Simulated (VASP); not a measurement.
# CdS (Imm2) in VASP: single point with r2SCAN

Aim: the single point of CdS with r2SCAN.

Program: VASP 6.6.1. These are calculated values, not measurements. Logs are shortened: lines on timing, memory, paths and dates and some standing lists are left out, and cuts for length are marked.

## (1) The cell of the first run

It takes space group Imm2 (No. 44, orthorhombic). The conventional cell has a = 4.036 Å, b = 4.382 Å, c = 6.196 Å, α = 90.00°, β = 90.00°, γ = 90.00°. Cd (site symmetry mm2) has 4 S at 2.60 to 2.64 Å within 3.4 Å. S (site symmetry mm2) has 4 Cd at 2.60 to 2.64 Å within 3.4 Å.

## (2) Single point, r2SCAN

File POSCAR:

```
CdS
1.0
    4.3815180947      0.0000000000      0.0000000000
    0.0000000000      6.1964023165      0.0000000000
    0.0000000000      0.0000000000      4.0357362541
Cd S
2 2
Direct
    0.0000000000      0.0067773045      0.0000058500
    0.5000000000      0.5067773045      0.5000058500
    0.5000000000      0.2432226955      0.0000058500
    0.0000000000      0.7432226955      0.5000058500
```

File INCAR.step1:

```
SYSTEM = CdS
PREC = Accurate ; ENCUT = 550
ISMEAR = 0 ; SIGMA = 0.02
LREAL = .False. ; LASPH = .True.
NELM = 120 ; NBANDS = 26
GGA = PE ; ALGO = Normal
EDIFF = 1E-5 ; LWAVE = .True.
LCHARG = .False. ; GGA_COMPAT = .False.
```

File INCAR.step2:

```
SYSTEM = CdS
PREC = Accurate ; ENCUT = 550
EDIFF = 1E-6 ; ISMEAR = 0
SIGMA = 0.02 ; LREAL = .False.
LASPH = .True. ; NELM = 120
ALGO = Normal ; ISIF = 2
LWAVE = .False. ; LCHARG = .False.
METAGGA = R2SCAN ; LMIXTAU = .True.
NBANDS = 26 ; ISTART = 1
GGA_COMPAT = .False.
```

File KPOINTS:

```
regular mesh
0
Gamma
  6 6 8
  0 0 0
```

Potentials or basis: VASP PAW PBE potentials, release 64 (Cd, S).

The run is started by

```bash
cat potpaw_PBE.64/Cd/POTCAR potpaw_PBE.64/S/POTCAR > POTCAR
cp INCAR.step1 INCAR
mpirun -np 1 vasp_std > vasp.out
cp INCAR.step2 INCAR
mpirun -np 1 vasp_std > vasp.out
```

OUTCAR:

```text
SYSTEM = CdS
   PREC = Accurate
   ENCUT = 550
   EDIFF = 1E-6
   ISMEAR = 0
   LREAL = .False.
   LASPH = .True.
   NELM = 120
   ISIF = 2
   METAGGA = R2SCAN
   ISTART = 1

 ion  position               nearest neighbor table
   1  0.000  0.007  0.000-   4 2.60   4 2.60   3 2.64   3 2.64
   2  0.500  0.507  0.500-   3 2.60   3 2.60   4 2.64   4 2.64
   3  0.500  0.243  0.000-   2 2.60   2 2.60   1 2.64   1 2.64
   4  0.000  0.743  0.500-   1 2.60   1 2.60   2 2.64   2 2.64

  LATTYP: Found a simple orthorhombic cell.
 ALAT       =     4.0357362541
 B/A-ratio  =     1.0856799897
 C/A-ratio  =     1.5353833666

  Lattice vectors:

 A1 = (   0.0000000000,   0.0000000000,   4.0357362541)
 A2 = (   4.3815180947,   0.0000000000,   0.0000000000)
 A3 = (   0.0000000000,   6.1964023165,   0.0000000000)

Analysis of symmetry for initial positions (statically):
=====================================================================
 Subroutine PRICEL returns following result:

  LATTYP: Found a body centered orthorhombic cell.
 ALAT       =     4.0357362541
 B/A-ratio  =     1.0856799897
 C/A-ratio  =     1.5353833666

  Lattice vectors:

 A1 = (  -2.1907590474,  -3.0982011582,  -2.0178681271)
 A2 = (   2.1907590474,  -3.0982011583,   2.0178681271)
 A3 = (  -2.1907590474,   3.0982011583,   2.0178681270)

   2 primitive cells build up your supercell.

 Routine SETGRP: Setting up the symmetry group for a
 simple orthorhombic supercell.

 Subroutine GETGRP returns: Found  4 space group operations
 (whereof  2 operations were pure point group operations)
 out of a pool of  8 trial point group operations.

The static configuration has the point symmetry C_1h.
 The point group associated with its full space group is C_2v.

Analysis of symmetry for dynamics (positions and initial velocities):
=====================================================================
 Subroutine PRICEL returns following result:

  LATTYP: Found a body centered orthorhombic cell.
 ALAT       =     4.0357362541
 B/A-ratio  =     1.0856799897
 C/A-ratio  =     1.5353833666

  Lattice vectors:

 A1 = (  -2.1907590474,  -3.0982011582,  -2.0178681271)
 A2 = (   2.1907590474,  -3.0982011583,   2.0178681271)
 A3 = (  -2.1907590474,   3.0982011583,   2.0178681270)

   2 primitive cells build up your supercell.

 Routine SETGRP: Setting up the symmetry group for a
 simple orthorhombic supercell.

 Subroutine GETGRP returns: Found  4 space group operations
 (whereof  2 operations were pure point group operations)
 out of a pool of  8 trial point group operations.

The dynamic configuration has the point symmetry C_1h.
 The point group associated with its full space group is C_2v.

 Subroutine INISYM returns: Found  4 space group operations
 (whereof  2 operations are pure point group operations),
 and found     2 'primitive' translations

----------------------------------------------------------------------------------------

                                     Primitive cell

  volume of cell :      54.7844

  direct lattice vectors                    reciprocal lattice vectors
    -2.190759047 -3.098201158 -2.017868127    -0.228231398 -0.161383969  0.000000000
     2.190759047 -3.098201158  2.017868127    -0.000000000 -0.161383969  0.247786262
    -2.190759047  3.098201158  2.017868127    -0.228231398  0.000000000  0.247786262

  length of vectors
     4.297681631  4.297681631  4.297681631     0.279525234  0.295707316  0.336879211

  position of ions in fractional coordinates (direct lattice)
     0.993222696  0.993228546  0.000005850
     0.256777304  0.756783154  0.500005850

  ion indices of the primitive-cell ions
   primitive index   ion index
                 1           1
                 2           3

----------------------------------------------------------------------------------------

 KPOINTS: regular mesh

Automatic generation of k-mesh.
 Grid dimensions read from file:
 generate k-points for:    6    6    8

 Generating k-lattice:

  Cartesian coordinates                     Fractional coordinates (reciprocal lattice)
     0.038038566  0.000000000  0.000000000     0.166666667  0.000000000  0.000000000
     0.000000000  0.026897328  0.000000000     0.000000000  0.166666667  0.000000000
     0.000000000  0.000000000  0.030973283     0.000000000  0.000000000  0.125000000

  Length of vectors
     0.038038566  0.026897328  0.030973283

  Shift w.r.t. Gamma in fractional coordinates (k-lattice)
     0.000000000  0.000000000  0.000000000

 Subroutine IBZKPT returns following result:
 ===========================================

 Found     80 irreducible k-points:

 Following reciprocal coordinates:
            Coordinates               Weight
  0.000000  0.000000  0.000000      1.000000
  0.166667  0.000000  0.000000      2.000000
  0.333333  0.000000  0.000000      2.000000
  0.500000  0.000000  0.000000      1.000000
  0.000000  0.166667  0.000000      2.000000
  0.166667  0.166667  0.000000      4.000000
[... 16 lines left out ...]
  0.333333  0.166667  0.125000      8.000000
  0.500000  0.166667  0.125000      4.000000
 [... further k-points ...]
   k-points           NKPTS =     80   k-points in BZ     NKDIM =     80   number of bands    NBANDS=     26
   number of dos      NEDOS =    301   number of ions     NIONS =      4
   total plane-waves  NPLWV =  55296
   dimension x,y,z NGX =    36 NGY =   48 NGZ =   32
   dimension x,y,z NGXF=    72 NGYF=   96 NGZF=   64
   ions per type =               2   2
   NGX,Y,Z   is equivalent  to a cutoff of  13.66, 12.88, 13.18 a.u.
   NGXF,Y,Z  is equivalent  to a cutoff of  27.32, 25.76, 26.36 a.u.
 SYSTEM =  CdS
   PREC   = accura    normal or accurate (medium, high low for compatibility)
   ISTART =      1    job   : 0-new  1-cont  2-samecut
   ICHARG =      0    charge: 1-file 2-atom 10-const
   ISPIN  =      1    spin polarized calculation?
   LNONCOLLINEAR =      F non collinear calculations
   LSORBIT =      F    spin-orbit coupling
   LASPH  =      T    aspherical Exc in radial PAW
   ENCUT  =  550.0 eV  40.42 Ry    6.36 a.u.   8.38 11.85  7.72*2*pi/ulx,y,z
   NELM   =    120;   NELMIN=  2; NELMDL=  0     # of ELM steps
   EDIFF  = 0.1E-05   stopping-criterion for ELM
   LREAL  =      F    real-space projection
   EDIFFG = 0.1E-04   stopping-criterion for IOM
   NSW    =      0    number of steps for IOM
   IBRION =     -1    ionic relax: 0-MD 1-quasi-New 2-CG
   NFREE  =      0    steps in history (QN), initial steepest desc. (CG)
   ISIF   =      2    stress and relaxation
   ISYM   =      2    0-nonsym 1-usesym 2-fastsym
   POTIM  = 0.5000    time-step for ionic-motion
   TEBEG  =    0.0;   TEEND  =   0.0 temperature during run
   PSTRESS=    0.0 pullay stress
   NELECT =      36.0000    total number of electrons
   NUPDOWN=      -1.0000    fix difference up-down
   EMIN   =  10.00;   EMAX   =-10.00  energy-range for DOS
   EFERMI =   0.00;   METHOD = LEGACY
   ISMEAR =     0;   SIGMA  =   0.02  broadening in eV -4-tet -1-fermi 0-gaus
   EFERMI_NEDOS =   21; number of points for ismear=-14 and -15
   IALGO  =     38    algorithm
   IMIX   =      4    mixing-type and parameters
     AMIX     =   0.40;   BMIX     =  1.00
     AMIX_MAG =   1.60;   BMIX_MAG =  1.00
  volume/ion in A,a.u.               =      27.39       184.85
  Fermi-wavevector in a.u.,A,eV,Ry     =   1.129657  2.134743 17.362739  1.276125
  Thomas-Fermi vector in A             =   2.266351
   LORBIT       =      0    0 simple, 1 ext, 2 COOP (PROOUT), +10 PAW based schemes
   METAGGA = R2SCAN    functional components
   LHFCALC =     F    Hartree Fock is set to
   AEXX    =    0.0000 exact exchange contribution
   IVDW    =     0    specifies the selected vdW correction
   LEPSILON=     F    determine dielectric tensor
   LRPA    =     F    only Hartree local field effects (RPA)
 non-spin polarized calculation
 Gauss-broadening in eV      SIGMA  =   0.02
  energy-cutoff  :      550.00
  volume of cell :      109.57
 maximum number of plane-waves:      3237
 NGX is ok and might be reduce to    36

 number of electron      35.9999999 magnetization

 Free energy of the ion-electron system (eV)
  ---------------------------------------------------
  ext. energy  EPLUGINS =         0.00000000
  ---------------------------------------------------
  free energy    TOTEN  =       -59.20856524 eV

  energy without entropy =      -59.20856524  energy(sigma->0) =      -59.20856524

 E-fermi :   0.5572     XC(G=0):  -9.2563

 val. band max:        0.4585373023   @ k =   0.0000   0.0000   0.0000
 cond. band min:       1.5521188907   @ k =   0.0000   0.0000   0.0000
 fundamental gap:      1.0935815884
 Fermi energy:         0.5571973960

 k-point     1 :       0.0000    0.0000    0.0000
  band No.  band energies     occupation
      1     -12.0321      2.00000
      2     -11.6000      2.00000
      3      -7.4383      2.00000
      4      -7.4170      2.00000
      5      -7.3964      2.00000
      6      -7.2121      2.00000
[... 18 lines left out ...]
     25       9.3430      0.00000
     26      11.0905      0.00000

 k-point     2 :       0.1667    0.0000    0.0000
  band No.  band energies     occupation
      1     -11.9780      2.00000
      2     -11.6046      2.00000
      3      -7.4127      2.00000
      4      -7.3819      2.00000
      5      -7.3617      2.00000
      6      -7.2273      2.00000
[... 18 lines left out ...]
     25       9.0854      0.00000
     26      10.3917      0.00000

 k-point     3 :       0.3333    0.0000    0.0000
  band No.  band energies     occupation
      1     -11.8483      2.00000
      2     -11.6337      2.00000
      3      -7.3560      2.00000
      4      -7.3421      2.00000
      5      -7.2697      2.00000
      6      -7.2286      2.00000
[... 572 lines left out ...]
 k-point    23 :       0.3333    0.1667    0.1250
  band No.  band energies     occupation
      1     -11.8036      2.00000
      2     -11.6328      2.00000
      3      -7.3440      2.00000
      4      -7.3159      2.00000
      5      -7.2645      2.00000
      6      -7.2446      2.00000
[... 18 lines left out ...]
     25       8.4639      0.00000
     26       9.3652      0.00000

 k-point    24 :       0.5000    0.1667    0.1250
  band No.  band energies     occupation
      1     -11.6929      2.00000
      2     -11.6929      2.00000
      3      -7.2999      2.00000
      4      -7.2999      2.00000
      5      -7.2778      2.00000
      6      -7.2778      2.00000
[... 18 lines left out ...]
     25       8.9248      0.00000
     26       8.9248      0.00000

 [... further k-points ...]

------------------------ aborting loop because EDIFF is reached ----------------------------------------

  FORCE on cell =-STRESS in cart. coord.  units (eV):
  Direction    XX          YY          ZZ          XY          YZ          ZX
  --------------------------------------------------------------------------------------
  -------------------------------------------------------------------------------------
  Total       -3.9064212     -3.0683571     -0.7974483      0.0000000      0.0000000      0.0000000
  in kB      -57.1219014    -44.8672538    -11.6607410      0.0000000      0.0000000      0.0000000
  external PRESSURE =     -37.8832988 kB  Pullay stress =       0.0000000 kB

 VOLUME and BASIS-vectors are now :
 -----------------------------------------------------------------------------
  energy-cutoff  :      550.00
  volume of cell :      109.57
      direct lattice vectors                 reciprocal lattice vectors
     4.381518095  0.000000000  0.000000000     0.228231398  0.000000000  0.000000000
     0.000000000  6.196402317  0.000000000     0.000000000  0.161383969  0.000000000
     0.000000000  0.000000000  4.035736254     0.000000000  0.000000000  0.247786262

 POSITION                                       TOTAL-FORCE (eV/Angst)
 -----------------------------------------------------------------------------------
      0.00000      0.04199      0.00002         0.000000      0.005110      0.000000
      2.19076      3.14020      2.01789        -0.000000      0.005110      0.000000
      2.19076      1.50711      0.00002         0.000000     -0.005110     -0.000000
      0.00000      4.60531      2.01789         0.000000     -0.005110     -0.000000
 -----------------------------------------------------------------------------------
    total drift:                                0.000000     -0.000248     -0.000002

  FREE ENERGIE OF THE ION-ELECTRON SYSTEM (eV)
  ---------------------------------------------------
  free  energy   TOTEN  =       -59.2085652364 eV

  energy  without entropy=      -59.2085652364  energy(sigma->0) =      -59.20856524
```

Wall time 9.7 min (1 thread of Oxide Virtual Turin-like, shared host); peak memory 0.34 GiB.

What came out:

* Free energy: -59.2086 eV
* Pressure: -3.8 GPa
* Largest force: 0.005 eV/Å
* Band gap on the k mesh: 1.09 eV

Forces in eV/Å, atoms in the order of the input:
```
Cd   0.000  0.005  0.000
Cd   0.000  0.005  0.000
S    0.000 -0.005  0.000
S    0.000 -0.005  0.000
```

Caveat: the cell stands under tension; the PAW data sets were made with another functional, which shifts forces and pressure a little.
